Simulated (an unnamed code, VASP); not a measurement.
## One calculation of In2SiS, two programs

```xyz
4
Lattice="3.2806 0.0000 0.0569 0.0000 5.4583 0.0000 -0.0972 0.0000 5.6005" Properties=species:S:1:pos:R:3 pbc="T T T"
In    1.5917    4.3234    2.8287
In   -0.0486    1.6565    2.8002
Si    1.6403    4.9171    0.0285
S     0.0000    0.9978    0.0000
```

Alike in both runs: functional PBE; k mesh 12 × 8 × 6; occupations gaussian, width 0.1 eV; no spin polarisation.

The unnamed code relaxed the structure, and its values are those at the end. VASP's run is a single point on that final structure, the one shown.

|  | VASP | unnamed code |
| --- | --- | --- |
| version | VASP 6.6.1 | unnamed code |
| potentials or method | VASP PAW PBE potentials, release 64 (In_d, Si, S), cutoff 500 eV | scalar-relativistic, plane waves, PAW |
| valence electrons in the cell | 36 | 36 |

|  | VASP | unnamed code | unnamed code less VASP |
| --- | --- | --- | --- |
| gap on the k mesh at the Fermi level (eV) | none | none | - |
| pressure (GPa) | -0.1 | 0.0 | +0.07 |
| rms of the force components (eV/Å) | 0.013 | 0.002 | -0.0116 |

A gap of «none» marks a metal or a gap that the smearing closes. The unnamed code's warnings: structure snapped to symmetry.

Time and hardware:

- unnamed code: 56 s of wall time on 1 thread of an Intel Xeon Platinum 8488C (Sapphire Rapids), started by `dft run input.yaml --threads 1 --pin off --max-ram 2560MiB --backend cpu --events-out ev --progress --plain --runs-dir out`.

Each time is that of a single run on a shared host, so it is rough. The unnamed code's time covers its whole relaxation, of 3 steps. The unnamed code was a development build.
